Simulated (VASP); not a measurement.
Here is a VASP 6.6.1 calculation.

INCAR

```
PREC     = Accurate       # precision mode
ENCUT    = 520            # plane-wave cutoff, eV
EDIFF    = 1E-6           # SCF threshold, eV
ISMEAR   = 0              # smearing method
SIGMA    = 0.1            # smearing width, eV
LREAL    = False          # projectors in reciprocal space
LASPH    = True           # aspherical terms in the spheres
NELM     = 100            # most SCF steps
ALGO     = Normal         # electronic algorithm
ISIF     = 2              # what is computed and relaxed
LWAVE    = False          # write WAVECAR
LCHARG   = False          # write CHGCAR
GGA      = PE             # functional
NBANDS   = 28             # bands
```

The input KPOINTS:

```
Automatic mesh
0
Gamma
  6 6 4
```

Contents of POSCAR:

```
SnSe
1.0
    5.0970583016      0.0000000033      0.0000000000
   -2.5485291537      4.4141819721      0.0000000000
    0.0000000000      0.0000000000      6.2169145263
Sn Se
2 2
Direct
    0.6666666667      0.3333333333      0.4584641517
    0.3333333333      0.6666666667      0.9584641517
    0.6666666667      0.3333333333      0.9173958583
    0.3333333333      0.6666666667      0.4173958583
```

Potentials or basis: VASP PAW PBE potentials, release 64 (Sn_d, Se).

The run is started by

```console
$ cat potpaw_PBE.64/Sn_d/POTCAR potpaw_PBE.64/Se/POTCAR > POTCAR
$ mpirun -np 1 vasp_std > vasp.out
```

Problem. Predict the pressure.

Solution. 0.1 GPa.

Problem. Predict the band gap on the k mesh.

Solution. 0.81 eV.

Problem. What does it give for the largest force?

Solution. 0.006 eV/Å.

Stress tensor (GPa, compression positive):
```
 0.13  0.00  0.00
 0.00  0.13  0.00
 0.00  0.00 -0.02
```

Caveat: spin-orbit coupling is left out, which moves the levels of the heavy elements. A k mesh can miss the band edges.

Timing: the PBE single point behind this (4 atoms in its input) took 90 s on one MPI rank of virtual AMD Turin. The host was shared with other jobs, which can slow a run.
